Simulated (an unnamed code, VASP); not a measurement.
# One calculation of Ge, two programs

The input INCAR:

```
SYSTEM = Ge
PREC     = Accurate       ! precision mode
ENCUT    = 520            ! plane-wave cutoff, eV
EDIFF    = 1E-7           ! SCF threshold, eV
ISMEAR   = -1             ! smearing method
SIGMA    = 0.05           ! smearing width, eV
LREAL    = .False.        ! projectors in reciprocal space
LASPH    = .True.         ! aspherical terms in the spheres
NELM     = 80             ! most SCF steps
ALGO     = Normal         ! electronic algorithm
ISIF     = 2              ! what is computed and relaxed
LWAVE    = .False.        ! write WAVECAR
LCHARG   = .True.         ! write CHGCAR
GGA      = PE             ! functional
LELF     = .True.         ! ELF
LVHAR    = .True.       
NBANDS   = 36             ! bands
```

KPOINTS

```
Automatic mesh
0
Gamma
  7 7 7
  0 0 0
```

File POSCAR:

```
Ge
1.0
    0.0000000000      2.8663720339      5.0813306433
    2.6128421258      0.0000000000      5.0813306433
    2.6128421258      2.8663720339      0.0000000000
Ge
4
Direct
    0.7264900000      0.2735100000      0.7264900000
    0.2735100000      0.7264900000      0.2735100000
    0.2181330000      0.2181330000      0.7818670000
    0.7818670000      0.7818670000      0.2181330000
```

File input.yaml:

```yaml
crystal:
  lattice:
    - [0.0, 2.8663720339, 5.0813306433]
    - [2.6128421258, 0.0, 5.0813306433]
    - [2.6128421258, 2.8663720339, 0.0]
  atoms:
    - { symbol: Ge, position: [0.72649, 0.27351, 0.72649] }
    - { symbol: Ge, position: [0.27351, 0.72649, 0.27351] }
    - { symbol: Ge, position: [0.218133, 0.218133, 0.781867] }
    - { symbol: Ge, position: [0.781867, 0.781867, 0.218133] }
hamiltonian:
  xc: pbe
  pseudopotentials: { kind: paw }
kpoints:
  mp_grid: { grid: [7, 7, 7] }
scf:
  occupations: { method: fermi_dirac, width: 0.05 }
output:
  forces: true
  stress: true
  eigenvalues: true
  write_density: true
  write_potential: true
  elf: true
  volumetric_format: npy
```

Alike in both runs: task single point; functional PBE; k mesh 7 × 7 × 7; occupations fermi-dirac, width 0.05 eV; no spin polarisation.

|  | VASP | unnamed code |
| --- | --- | --- |
| version | VASP 6.6.1 | unnamed code |
| potentials or method | VASP PAW PBE potentials, release 64 (Ge_d) | unnamed-code PAW |
| plane-wave cutoff (eV) | 520 | 420 |
| valence electrons in the cell | 56 | 56 |

The unnamed code gave:

```
gap on the k mesh at the Fermi level (eV)                     : none
pressure (GPa)                                                : 1.4
traceless stress, the component that is largest in VASP (GPa) : 0.54
rms of the force components (eV/Å)                            : 0.033
```

Task: Which values does VASP return?

Result: gap on the k mesh at the Fermi level (eV): none; pressure (GPa): 1.5; traceless stress, the component that is largest in VASP (GPa): 0.54; rms of the force components (eV/Å): 0.034.

Atom by atom the forces differ by 0.001 eV/Å (rms over components). A gap of «none» marks a metal or a gap that the smearing closes.

Run times:

|  | VASP | unnamed code |
| --- | --- | --- |
| wall time | not given | 12 s |
| run on | 1 core | 2 threads |
| processor | Intel Xeon 6975P-C | Intel Xeon at 2.5 GHz (Skylake/Cascade Lake) |
| launch command | `mpirun -np 1 vasp_std > vasp.out` | `dft run input.yaml --threads 2 --pin off --max-ram 5120MiB --backend cpu --events-out ev --progress --plain --runs-dir out` |

Each time is that of a single run on a shared host, so it is rough. A run may also have computed things that aren't shown. The unnamed code was a development build.
